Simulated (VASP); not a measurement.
# Ba7Ti8O24 (a cell with a defect) in VASP: single point with PBE+D3(BJ)

Aim: the single point of Ba7Ti8O24 (a cell with a defect) with PBE+D3(BJ).

Program: VASP 6.6.1. These are calculated values, not measurements. Logs are shortened: lines on timing, memory, paths and dates and some standing lists are left out, and cuts for length are marked.

### Step 1. The cell of the first run

The cell holds a defect, 39 atoms: a = 8.071 Å, b = 8.071 Å, c = 8.071 Å, α = 90.00°, β = 90.00°, γ = 90.00°.

### Step 2. Single point, PBE+D3(BJ)

INCAR reads:

```
SYSTEM = Ba7Ti8O24
ALGO = Normal ; EDIFF = 1E-6
ENCUT = 520 ; GGA = PE
GGA_COMPAT = .FALSE. ; ISIF = 2
ISMEAR = 0 ; IVDW = 12
KPAR = 2 ; LASPH = .TRUE.
LCHARG = .TRUE. ; LREAL = Auto
LVHAR = .TRUE. ; LWAVE = .FALSE.
NBANDS = 180 ; NCORE = 2
NELM = 120 ; PREC = Accurate
SIGMA = 0.05
```

KPOINTS reads:

```
k-points
0
G
  2 2 2
  0 0 0
```

POSCAR reads:

```
Ba7Ti8O24
1.0
    8.0708400000      0.0000000000      0.0000000000
    0.0000000000      8.0708400000      0.0000000000
    0.0000000000      0.0000000000      8.0708400000
Ba Ti O
7 8 24
Direct
   -0.0001040784     -0.0014101382     -0.0080218416
    0.1547981375      0.0127021475      0.4899527187
   -0.0160884121      0.5069910939     -0.0009608665
   -0.0007166540      0.5124393496      0.5012952803
    0.5061159681      0.0074826164     -0.0022883616
    0.5232794852      0.4986370688      0.0010892299
    0.5078384654      0.4991662578      0.4948675726
    0.2555871508      0.2746465052      0.2269144228
    0.2622945071      0.2802300628      0.7528842103
    0.2666213182      0.7478744468      0.2234284164
    0.2753974803      0.7491527524      0.7513382746
    0.7683251062      0.2439130252      0.2746377081
    0.7652985315      0.2501037067      0.7481378642
    0.7592362133      0.7754595556      0.2528889186
    0.7550346680      0.7742673625      0.7262669065
    0.2376261950      0.2570260345      0.0012822705
    0.0004370053      0.2378694163      0.2603260627
    0.2500954052     -0.0206559664      0.2070982698
    0.2482561914      0.2966282320      0.5183072642
   -0.0033148966      0.2455382587      0.7492910279
    0.2539082673     -0.0212023779      0.7771315006
    0.2474607352      0.7265052956      0.0002391325
   -0.0093482215      0.7492897889      0.2530565592
    0.2380342071      0.4994449153      0.2430848586
    0.2553781267      0.7245233458      0.5187173826
   -0.0171267179      0.7462485937      0.7540865635
    0.2436284203      0.5019878972      0.7741414772
    0.7513740825      0.2427529229     -0.0084685113
    0.4787258823      0.2482906364      0.2501372843
    0.7451421413     -0.0003756734      0.2442245169
    0.7477564913      0.2461267972      0.5004050384
    0.4876845533      0.2552159379      0.7585597038
    0.7439684097     -0.0020629823      0.7507263185
    0.7452657964      0.7501605781      0.0130655545
    0.4934903926      0.7381495606      0.2453783002
    0.7496834282      0.4772412785      0.2527116137
    0.7437302685      0.7449648364      0.4989910592
    0.5028446853      0.7369234181      0.7614840587
    0.7476809105      0.4855803113      0.7454806439
```

Potentials or basis: VASP PAW PBE potentials, release 64 (Ba_sv, Ti_sv, O).

The run is started by

```sh
cat potpaw_PBE.64/Ba_sv/POTCAR potpaw_PBE.64/Ti_sv/POTCAR potpaw_PBE.64/O/POTCAR > POTCAR
mpirun -np 4 vasp_std > vasp.out
```

OUTCAR:

```text
SYSTEM = Ba7Ti8O24
   EDIFF = 1E-6
   ENCUT = 520
   GGA = PE
   ISIF = 2
   ISMEAR = 0
   IVDW = 12
   LASPH = .TRUE.
   LREAL = Auto
   NELM = 120
   PREC = Accurate
 IVDW          = 12

 ion  position               nearest neighbor table
   1  1.000  0.999  0.992-  18 2.67  21 2.69  20 2.79  26 2.80  28 2.81  16 2.84  33 2.84  34 2.88
                            30 2.89  17 2.90  23 2.91  22 2.97  14 3.38  13 3.40  15 3.43  10 3.50
   2  0.155  0.013  0.490-  19 2.42  18 2.42  21 2.47  25 2.47  17 2.88  20 3.09   8 3.10   9 3.15
                            11 3.15  23 3.15  10 3.16  26 3.33   1 4.21   4 4.23   4 4.23   1 4.24
   3  0.984  0.507  0.999-  34 2.75  26 2.76  22 2.77  27 2.77  36 2.80  39 2.80  23 2.83  28 2.84
                            24 2.84  16 2.87  20 2.92  17 3.03  13 3.39   8 3.42  14 3.49  10 3.50
   4  0.999  0.512  0.501-  19 2.66  25 2.69  23 2.77  26 2.78  37 2.79  39 2.84  24 2.84  36 2.86
                            20 2.94  17 2.95  31 2.96  27 2.96  12 3.39  15 3.41  13 3.47   9 3.48
   5  0.506  0.007  0.998-  18 2.68  21 2.71  28 2.74  33 2.77  30 2.77  32 2.78  29 2.82  34 2.84
                            38 2.90  35 2.95  16 2.96  22 3.08  10 3.38  11 3.43  14 3.45   8 3.49
   6  0.523  0.499  0.001-  34 2.71  38 2.73  36 2.74  39 2.75  28 2.77  35 2.77  32 2.79  29 2.87
                            22 2.89  27 2.91  24 3.02  16 3.02   8 3.36   9 3.40  10 3.40  13 3.47
   7  0.508  0.499  0.495-  19 2.66  25 2.74  37 2.75  36 2.77  35 2.79  39 2.80  31 2.81  29 2.84
                            38 2.88  32 2.90  24 2.98  27 3.10   9 3.37  12 3.44  11 3.45   8 3.48
   8  0.256  0.275  0.227-  29 1.82  24 1.82  16 1.83  17 2.10  19 2.36  18 2.39   2 3.10   6 3.36
                             3 3.42   7 3.48   5 3.49   1 3.58   4 3.59
   9  0.262  0.280  0.753-  27 1.80  32 1.83  19 1.90  16 2.02  20 2.16  21 2.44   2 3.15   7 3.37
[... 23 lines left out ...]
  26  0.983  0.746  0.754-  15 1.87  11 2.36   3 2.76   4 2.78   1 2.80   2 3.33
  27  0.244  0.502  0.774-   9 1.80  11 2.02   3 2.77   6 2.91   4 2.96   7 3.10
  28  0.751  0.243  0.992-  13 1.97  12 2.29   5 2.74   6 2.77   1 2.81   3 2.84
  29  0.479  0.248  0.250-   8 1.82  12 2.35   5 2.82   7 2.84   6 2.87
  30  0.745  1.000  0.244-  14 1.81  12 2.00   5 2.77   1 2.89
  31  0.748  0.246  0.500-  12 1.83  13 2.00   7 2.81   4 2.96
  32  0.488  0.255  0.759-   9 1.83  13 2.24   5 2.78   6 2.79   7 2.90
  33  0.744  0.998  0.751-  15 1.82  13 2.04   5 2.77   1 2.84
  34  0.745  0.750  0.013-  14 1.95  15 2.32   6 2.71   3 2.75   5 2.84   1 2.88
  35  0.493  0.738  0.245-  10 1.84  14 2.17   6 2.77   7 2.79   5 2.95
  36  0.750  0.477  0.253-  12 1.90  14 2.41   6 2.74   7 2.77   3 2.80   4 2.86
  37  0.744  0.745  0.499-  15 1.85  14 2.01   7 2.75   4 2.79
  38  0.503  0.737  0.761-  11 1.84  15 2.08   6 2.73   7 2.88   5 2.90
  39  0.748  0.486  0.745-  13 1.91  15 2.34   6 2.75   7 2.80   3 2.80   4 2.84

  LATTYP: Found a simple cubic cell.
 ALAT       =     8.0708400000

  Lattice vectors:

 A1 = (   8.0708400000,   0.0000000000,   0.0000000000)
 A2 = (   0.0000000000,   8.0708400000,   0.0000000000)
 A3 = (   0.0000000000,   0.0000000000,   8.0708400000)

[... 199 lines left out ...]
   EFERMI_NEDOS =   21; number of points for ismear=-14 and -15
   IALGO  =     38    algorithm
   IMIX   =      4    mixing-type and parameters
     AMIX     =   0.40;   BMIX     =  1.00
     AMIX_MAG =   1.60;   BMIX_MAG =  1.00
  volume/ion in A,a.u.               =      13.48        90.97
  Fermi-wavevector in a.u.,A,eV,Ry     =   1.372809  2.594232 25.641587  1.884603
  Thomas-Fermi vector in A             =   2.498382
   LORBIT       =      0    0 simple, 1 ext, 2 COOP (PROOUT), +10 PAW based schemes
   GGA     = PE    functional components
   LHFCALC =     F    Hartree Fock is set to
   AEXX    =    0.0000 exact exchange contribution
   IVDW    =    12    specifies the selected vdW correction
   LEPSILON=     F    determine dielectric tensor
   LRPA    =     F    only Hartree local field effects (RPA)
 non-spin polarized calculation
 Gauss-broadening in eV      SIGMA  =   0.05
  energy-cutoff  :      520.00
  volume of cell :      525.72
 maximum number of plane-waves:     14328
   NGX = 31   NGY = 31   NGZ = 31

 number of electron     310.0000003 magnetization

 Free energy of the ion-electron system (eV)
  ---------------------------------------------------
  ext. energy  EPLUGINS =         0.00000000
  ---------------------------------------------------
  free energy    TOTEN  =      -306.91526436 eV

  energy without entropy =     -306.89019864  energy(sigma->0) =     -306.90273150

 E-fermi :   2.9021     XC(G=0): -10.7355

 val. band max:        2.8927489015   @ k =   0.0000   0.0000   0.5000
 cond. band min:       2.9226867371   @ k =   0.0000   0.5000   0.0000
 fundamental gap:      0.0299378356
 Fermi energy:         2.9020786884

 k-point     1 :       0.0000    0.0000    0.0000
  band No.  band energies     occupation
      1     -53.3105      2.00000
      2     -53.2824      2.00000
      3     -53.2738      2.00000
      4     -53.2205      2.00000
      5     -53.1888      2.00000
      6     -53.1426      2.00000
[... 1349 lines left out ...]
    166       6.5375      0.00000
    167       6.5719      0.00000
 [bands above 167 left out]

------------------------ aborting loop because EDIFF is reached ----------------------------------------

 Edisp (eV)   -9.33958

 E8    (eV) :    -4.1882

  FORCE on cell =-STRESS in cart. coord.  units (eV):
  Direction    XX          YY          ZZ          XY          YZ          ZX
  --------------------------------------------------------------------------------------
  -------------------------------------------------------------------------------------
  Total       4.04249    18.80207    14.39098     0.82936     0.58341    -0.17297
  in kB      12.31978    57.30073    43.85757     2.52753     1.77798    -0.52715
  external pressure =       37.83 kB  Pullay stress =        0.00 kB

 VOLUME and BASIS-vectors are now :
 -----------------------------------------------------------------------------
  energy-cutoff  :      520.00
  volume of cell :      525.72
      direct lattice vectors                 reciprocal lattice vectors
     8.070840000  0.000000000  0.000000000     0.123902840  0.000000000  0.000000000
     0.000000000  8.070840000  0.000000000     0.000000000  0.123902840  0.000000000
     0.000000000  0.000000000  8.070840000     0.000000000  0.000000000  0.123902840

 POSITION                                       TOTAL-FORCE (eV/Angst)
 -----------------------------------------------------------------------------------
      8.07000      8.05946      8.00610         0.085244      0.012847      0.042034
      1.24935      0.10252      3.95433        -3.217260     -0.254105      0.213815
      7.94099      4.09184      8.06309         0.166477     -0.055019      0.023734
      8.06506      4.13582      4.04587         0.081613     -0.063968      0.003863
      4.08478      0.06039      8.05237        -0.006510     -0.027488     -0.004466
      4.22331      4.02442      0.00879        -0.126423     -0.003012      0.006471
[... 31 lines left out ...]
      4.05838      5.94759      6.14582         0.150891      0.016195     -0.002935
      6.03441      3.91904      6.01666         0.061281      0.044301     -0.014364
 -----------------------------------------------------------------------------------
    total drift:                               -0.014882      0.028179     -0.063192

  FREE ENERGIE OF THE ION-ELECTRON SYSTEM (eV)
  ---------------------------------------------------
  free  energy   TOTEN  =      -316.2548482918 eV

  energy  without entropy=     -316.2297825657  energy(sigma->0) =     -316.24231543
```

stdout:

```text
POSCAR found type information on POSCAR BaTiO
 POSCAR found :  3 types and      39 ions
 scaLAPACK will be used
 LDA part: xc-table for (Slater+PW92), standard interpolation
 POSCAR, INCAR and KPOINTS ok, starting setup
 FFT: planning ... GRIDC
 FFT: planning ... GRID_SOFT
 FFT: planning ... GRID
 WAVECAR not read
 entering main loop
```

Wall time 4 min (4 MPI ranks of Intel Xeon 6975P-C (Granite Rapids), shared host); peak memory 0.5 GiB.

Results:

```yaml
Free_energy: -316.2548 eV
Pressure: 3.8 GPa
Largest_force: 3.234 eV/Å
Band_gap_on_the_k_mesh: zero (bands 155 and 156 overlap by 0.22 eV)
Dispersion_energy_per_atom: -0.239 eV
```

Forces in eV/Å, atoms in the order of the input:
```
Ba   0.085  0.013  0.042
Ba  -3.217 -0.254  0.214
Ba   0.166 -0.055  0.024
Ba   0.082 -0.064  0.004
Ba  -0.007 -0.027 -0.004
Ba  -0.126 -0.003  0.006
Ba  -0.009  0.015  0.023
Ti   0.166 -0.135  0.119
Ti   0.075 -0.177 -0.064
Ti   0.081  0.114  0.170
Ti   0.057  0.069 -0.103
Ti  -0.151 -0.014 -0.130
Ti  -0.092 -0.030 -0.018
Ti  -0.079 -0.078  0.031
Ti  -0.047 -0.089  0.050
O    0.067 -0.027  0.039
O    0.012  0.034 -0.045
O    0.283  0.144  0.204
O    0.297 -0.235 -0.159
O    0.042 -0.040 -0.086
O    0.220  0.097  0.010
O    0.049  0.068 -0.005
O    0.085  0.090  0.061
O    0.077 -0.025  0.023
O    0.222 -0.013 -0.087
O    0.144  0.093 -0.088
O    0.052  0.049 -0.071
O    0.058  0.008 -0.008
O    0.303  0.102 -0.104
O    0.070  0.005  0.065
O    0.076 -0.049  0.083
O    0.279  0.041  0.019
O    0.064  0.095 -0.062
O    0.071  0.039 -0.046
O    0.219 -0.008 -0.030
O    0.056  0.118  0.020
O    0.058  0.070 -0.078
O    0.151  0.016 -0.003
O    0.061  0.044 -0.014
```

Stress tensor (GPa, compression positive):
```
 1.23  0.25 -0.05
 0.25  5.73  0.18
-0.05  0.18  4.39
```

Levels at points of the mesh, in eV from the Fermi level:
```csv
k point,band 151,band 152,band 153,band 154,band 155,band 156,band 157,band 158,band 159,band 160
"(0.00, 0.00, 0.00)",-0.15,-0.03,0.02,0.04,0.06,0.07,2.61,2.71,2.85,2.94
"(0.50, 0.00, 0.00)",-0.36,-0.36,-0.30,-0.22,-0.07,0.06,2.62,2.83,3.23,3.33
"(0.00, 0.50, 0.00)",-0.35,-0.29,-0.25,-0.06,0.02,0.06,2.71,2.89,3.06,3.22
"(0.00, 0.00, 0.50)",-0.30,-0.30,-0.28,-0.06,-0.01,0.03,2.86,2.98,3.04,3.16
"(0.50, 0.50, 0.00)",-0.33,-0.31,-0.28,-0.23,-0.17,-0.04,2.96,3.18,3.23,3.26
"(0.00, 0.50, 0.50)",-0.35,-0.34,-0.29,-0.24,-0.20,-0.14,3.07,3.16,3.21,3.25
"(0.50, 0.00, 0.50)",-0.35,-0.33,-0.28,-0.27,-0.19,-0.04,2.95,3.09,3.23,3.31
"(0.50, 0.50, 0.50)",-0.40,-0.37,-0.30,-0.26,-0.18,-0.17,3.10,3.26,3.35,3.39
```

Caveat: the k points lie up to 0.39 Å⁻¹ apart; spin-orbit coupling is left out, which moves the levels of the heavy elements; semilocal functionals often make such compounds metallic where correlation or magnetic order opens a gap, which also shifts bond lengths.
